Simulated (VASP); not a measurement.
Here is a VASP 6.6.1 calculation.

The input INCAR:

```
  PREC = Accurate
  ENCUT = 520
  EDIFF = 1E-8
  ISMEAR = -1
  SIGMA = 0.02
  LREAL = False
  LASPH = True
  NELM = 100
  ALGO = Normal
  ISIF = 2
  LWAVE = False
  LCHARG = False
  GGA = PE
  LEFG = True
  NBANDS = 73
```

KPOINTS

```
Automatic mesh
0
Gamma
  4 4 5
```

File POSCAR:

```
Sr3RhN3
1.0
    7.6895252977      0.0000000000      0.0000000000
   -3.8447626489      6.6593242509      0.0000000000
    0.0000000000      0.0000000000      5.3062733500
Sr Rh N
6 2 6
Direct
    0.9059411300      0.6366907900      0.2500000000
    0.7307496600      0.0940588700      0.2500000000
    0.3633092100      0.2692503400      0.2500000000
    0.0940588700      0.3633092100      0.7500000000
    0.2692503400      0.9059411300      0.7500000000
    0.6366907900      0.7307496600      0.7500000000
    0.6666666667      0.3333333333      0.7500000000
    0.3333333333      0.6666666667      0.2500000000
    0.8935441400      0.5942948700      0.7500000000
    0.7007507300      0.1064558600      0.7500000000
    0.4057051300      0.2992492700      0.7500000000
    0.1064558600      0.4057051300      0.2500000000
    0.2992492700      0.8935441400      0.2500000000
    0.5942948700      0.7007507300      0.2500000000
```

Potentials or basis: VASP PAW PBE potentials, release 64 (Sr_sv, Rh_pv, N).

Launch:

```console
$ cat potpaw_PBE.64/Sr_sv/POTCAR potpaw_PBE.64/Rh_pv/POTCAR potpaw_PBE.64/N/POTCAR > POTCAR
$ mpirun -np 1 vasp_std > vasp.out
```

**Question.** Estimate the largest force.

**Answer.** 0.159 eV/Å.

**Question.** What does it give for the pressure?

**Answer.** 1.1 GPa.

**Question.** Estimate the band gap on the k mesh.

**Answer.** Zero (bands 60 and 61 overlap by 0.19 eV).

Electric field gradients, principal values (V/Å²):
| atom | least | middle | greatest (by size) |
| --- | --- | --- | --- |
| 1 Sr | -30.113 | -68.254 | 98.367 |
| 2 Sr | -30.114 | -68.254 | 98.368 |
| 3 Sr | -30.113 | -68.254 | 98.368 |
| 4 Sr | -30.113 | -68.254 | 98.367 |
| 5 Sr | -30.114 | -68.254 | 98.368 |
| 6 Sr | -30.113 | -68.254 | 98.368 |
| 7 Rh | 26.295 | 26.299 | -52.594 |
| 8 Rh | 26.295 | 26.299 | -52.594 |
| 9 N | 10.305 | 24.295 | -34.599 |
| 10 N | 10.304 | 24.296 | -34.600 |
| 11 N | 10.304 | 24.296 | -34.600 |
| 12 N | 10.305 | 24.295 | -34.599 |
| 13 N | 10.304 | 24.296 | -34.600 |
| 14 N | 10.304 | 24.296 | -34.600 |

Caveat: without QUAD_EFG the Cq values of the log hold for a quadrupole moment of 1 mb, not for the nuclei.

Timing: the VASP run behind this (14 atoms in its input) took 7.4 min of wall time on one MPI rank of Intel Xeon Platinum 8259CL (Skylake/Cascade Lake). The host was shared with other jobs.
